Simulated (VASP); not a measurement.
A run of VASP 6.6.1 is set up as follows.

INCAR

```
SYSTEM = Lu3HgH4
ALGO     = Normal         ! electronic algorithm
EDIFF    = 1E-6           ! SCF threshold, eV
ENCUT    = 600            ! plane-wave cutoff, eV
GGA      = PE             ! functional
GGA_COMPAT= .FALSE.      
ISIF     = 2              ! what is computed and relaxed
ISMEAR   = 0              ! smearing method
LASPH    = .TRUE.         ! aspherical terms in the spheres
LCHARG   = .FALSE.        ! write CHGCAR
LREAL    = .FALSE.        ! projectors in reciprocal space
LWAVE    = .FALSE.        ! write WAVECAR
NBANDS   = 56             ! bands
NELM     = 120            ! most SCF steps
PREC     = Accurate       ! precision mode
SIGMA    = 0.2            ! smearing width, eV
```

The input KPOINTS:

```
k-points
0
G
  3 3 3
  0 0 0
```

POSCAR

```
Lu3HgH4
1.0
    6.0324520265      0.0000000000      0.0000000000
    0.0000000000      6.0324520265      0.0000000000
    0.0000000000      0.0000000000      3.6287285704
Lu Hg H
3 1 4
Direct
    0.5000000000      0.5000000000      0.0000000000
    0.0000000000      0.5000000000      0.4991786838
    0.5000000000      0.0000000000      0.5008213162
    0.0000000000      0.0000000000      0.5000000000
    0.3215283822      0.0000000000      0.0011877569
    0.6784716178      0.0000000000      0.0011877569
    0.0000000000      0.6784716178      0.9988122431
    0.0000000000      0.3215283822      0.9988122431
```

Potentials or basis: VASP PAW PBE potentials, release 64 (Lu, Hg, H).

Launch:

```bash
$ cat potpaw_PBE.64/Lu/POTCAR potpaw_PBE.64/Hg/POTCAR potpaw_PBE.64/H/POTCAR > POTCAR
$ mpirun -np 1 vasp_std > vasp.out
```

(1) Predict the band gap on the k mesh.

(2) What does it give for the largest force?

(3) What does it give for the pressure?

Answers

(1) zero (an odd number of electrons rules out a gap without spin polarisation).

(2) 0.008 eV/Å.

(3) 0.4 GPa.

Caveat: the k points lie up to 0.58 Å⁻¹ apart, too coarse for converged energies and pressures of a metal; spin-orbit coupling is left out, which moves the levels of the heavy elements; an odd number of electrons without spin polarisation forces a metal; a magnetic or distorted state may lie lower.

Timing: the PBE single point behind this (8 atoms in its input) took 92 s on one MPI rank of Intel Xeon 8481C. The host was shared with other jobs, which can slow a run.
